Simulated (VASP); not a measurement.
SnH:

```
Sn H
1.0
     1.38891    0.80189    4.71675
    -1.38891    0.80189    4.71675
     0.00000   -1.60378    4.71675
Sn H
1 1
Direct
  0.00000 0.00000 0.00000
  0.50000 0.50000 0.50000
```

The cell was generated, and may not be a known phase.

| Quantity | Value |
| --- | --- |
| Program | VASP 6.6.1 |
| Task | relaxation of cell and atoms |
| Functional | PBE |
| Potentials or basis | VASP PAW PBE potentials, release 64 (Sn_d, H) |
| Cutoff | 500 eV |
| k mesh | 8 × 8 × 8 |
| Occupations | gaussian, width 0.2 eV |
| Spin | no spin polarisation |

At the start: pressure 17.7 GPa; volume 15.76 Å³/atom.

Q: How do energy, volume and symmetry change on relaxing?

A: Over 9 steps the energy falls by 731.2 meV/atom and the volume is 15.45 Å³/atom (-2.0 %); space group R-3m (No. 166, to 0.1 Å) before and after.

The path:
| step | energy change (eV) | largest force (eV/Å) | pressure (GPa) | volume (Å³) |
| --- | --- | --- | --- | --- |
| 1 | 0.0000 | 0.0000 | 17.68 | 31.52 |
| 2 | -1.0431 | 0.0000 | -4.43 | 39.41 |
| 3 | -1.0478 | 0.0000 | -4.90 | 39.93 |
| 4 | -1.2015 | 0.0000 | -3.54 | 37.03 |
| 5 | -1.4010 | 0.0000 | 5.96 | 28.57 |
| 6 | -1.4097 | 0.0000 | 2.01 | 30.64 |
| 7 | -1.4125 | 0.0000 | 3.12 | 30.00 |
| 8 | -1.4570 | 0.0000 | 1.13 | 30.63 |
| 9 | -1.4625 | 0.0000 | 0.47 | 30.90 |

Final structure:
```
Sn H
1.0
     1.68916    0.97523    3.12670
    -1.68916    0.97523    3.12670
     0.00000   -1.95047    3.12670
Sn H
1 1
Direct
  0.00000 0.00000 0.00000
  0.50000 0.50000 0.50000
```

Caveat: a cell axis changed by over 15 % at a fixed basis, so the end point is rough; an odd number of electrons without spin polarisation forces a metal; a magnetic or distorted state may lie lower.

Timing: the PBE cell relaxation behind this (2 atoms in its input) took 5.9 min (wall time) on one MPI rank of Intel Xeon 8481C. Launch command: `mpirun -np 1 vasp_std > vasp.out`. The host was shared with other jobs, which can slow a run.
